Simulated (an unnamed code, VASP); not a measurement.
# TiO in VASP and in the unnamed code

Contents of POSCAR:

```
TiO
1.0
    3.0309987015      0.0000000000      0.0000000000
   -1.5154993507      2.6249218743      0.0000000000
    0.0000000000      0.0000000000      3.2377000000
Ti O
1 1
Direct
    0.6666666667      0.3333333333      0.0000000000
    0.0857168368      0.1714336737      0.5000000000
```

File INCAR.step1:

```
SYSTEM = TiO
PREC     = Accurate       ! precision mode
ENCUT    = 660            ! plane-wave cutoff, eV
ISMEAR   = 0              ! smearing method
SIGMA    = 0.03           ! smearing width, eV
LREAL    = .False.        ! projectors in reciprocal space
LASPH    = .True.         ! aspherical terms in the spheres
NELM     = 120            ! most SCF steps
NBANDS   = 16             ! bands
GGA      = PE             ! functional
ALGO     = Normal         ! electronic algorithm
EDIFF    = 1E-5           ! SCF threshold, eV
LWAVE    = .True.         ! write WAVECAR
LCHARG   = .False.        ! write CHGCAR
GGA_COMPAT= .False.
```

INCAR.step2

```
SYSTEM = TiO
PREC     = Accurate       ! precision mode
ENCUT    = 660            ! plane-wave cutoff, eV
EDIFF    = 1E-6           ! SCF threshold, eV
ISMEAR   = 0              ! smearing method
SIGMA    = 0.03           ! smearing width, eV
LREAL    = .False.        ! projectors in reciprocal space
LASPH    = .True.         ! aspherical terms in the spheres
NELM     = 120            ! most SCF steps
ALGO     = Normal         ! electronic algorithm
ISIF     = 2              ! what is computed and relaxed
LWAVE    = .False.        ! write WAVECAR
LCHARG   = .True.         ! write CHGCAR
METAGGA  = R2SCAN         ! meta-GGA
LMIXTAU  = .True.       
LELF     = .True.         ! ELF
LVHAR    = .True.       
NBANDS   = 16             ! bands
ISTART   = 1            
GGA_COMPAT= .False.
```

The input KPOINTS:

```
Automatic mesh
0
Gamma
  12 12 10
  0 0 0
```

Input for the unnamed code:

```yaml
crystal:
  lattice:
    - [3.0309987015, 0.0, 0.0]
    - [-1.5154993507, 2.6249218743, 0.0]
    - [0.0, 0.0, 3.2377]
  atoms:
    - { symbol: Ti, position: [0.6666666667, 0.3333333333, 0.0] }
    - { symbol: O, position: [0.0857168368, 0.1714336737, 0.5] }
basis:
  ecutwfc: 500
kpoints:
  mp_grid: { grid: [12, 12, 10] }
hamiltonian:
  xc: r2scan
scf:
  occupations: { method: gaussian, width: 0.03 }
output:
  forces: true
  stress: true
  eigenvalues: true
  write_density: true
  write_potential: true
  elf: true
  volumetric_format: npy
```

Alike in both runs: task single point; functional r2SCAN; k mesh 12 × 12 × 10; occupations gaussian, width 0.03 eV; no spin polarisation.

```csv
,VASP,unnamed code
version,VASP 6.6.1,unnamed code
potentials or method,"VASP PAW PBE potentials, release 64 (Ti_sv, O), cutoff 660 eV","scalar-relativistic, plane waves, PAW"
valence electrons in the cell,18,18
```

|  | VASP | unnamed code | unnamed code less VASP |
| --- | --- | --- | --- |
| gap on the k mesh at the Fermi level (eV) | none | none | - |
| rms of the force components (eV/Å) | 0.445 | 0.437 | -0.0072 |

VASP's potentials were made for PBE, not for r2SCAN. Atom by atom the forces differ by 0.007 eV/Å (rms over components). A gap of «none» marks a metal or a gap that the smearing closes. With one functional, cell and mesh, what is left measures potentials, basis and numerics.

Cost of the runs:

- unnamed code: 25 s of wall time on 1 thread of an AMD EPYC (Zen 3), started by `dft run input.yaml --threads 1 --pin off --max-ram 2560MiB --backend cpu --events-out ev --progress --plain --runs-dir out`.

Each run was timed once on a host shared with other jobs, which can slow it. A time includes anything else that the run computed. The unnamed code was a development build.
